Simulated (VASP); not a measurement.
Here is a VASP 6.6.1 calculation.

File INCAR:

```
SYSTEM = Cu
ALGO = Normal
EDIFF = 1E-6
ENCUT = 600
GGA = PE
GGA_COMPAT = .False.
ISIF = 2
ISMEAR = 0
LASPH = .True.
LCHARG = .False.
LREAL = .False.
LWAVE = .False.
NBANDS = 12
NELM = 120
PREC = Accurate
SIGMA = 0.1
```

Contents of KPOINTS:

```
k-points
0
Gamma
  20 20 20
  0 0 0
```

File POSCAR:

```
Cu
1.0
    0.0000000000      1.8144668059      1.8144668059
    1.8144668059      0.0000000000      1.8144668059
    1.8144668059      1.8144668059      0.0000000000
Cu
1
Direct
    0.0000000000      0.0000000000      0.0000000000
```

Potentials or basis: VASP PAW PBE potentials, release 64 (Cu).

The run is started by

```console
$ cat potpaw_PBE.64/Cu/POTCAR > POTCAR
$ mpirun -np 1 vasp_std > vasp.out
```

Question: Predict the pressure.

Answer: 0.7 GPa.

Question: Predict the band gap on the k mesh.

Answer: Zero (an odd number of electrons rules out a gap without spin polarisation).

Cost: the PBE single point behind this needed 27 s of wall time on one MPI rank of Intel Xeon 8481C. The host was shared with other jobs.
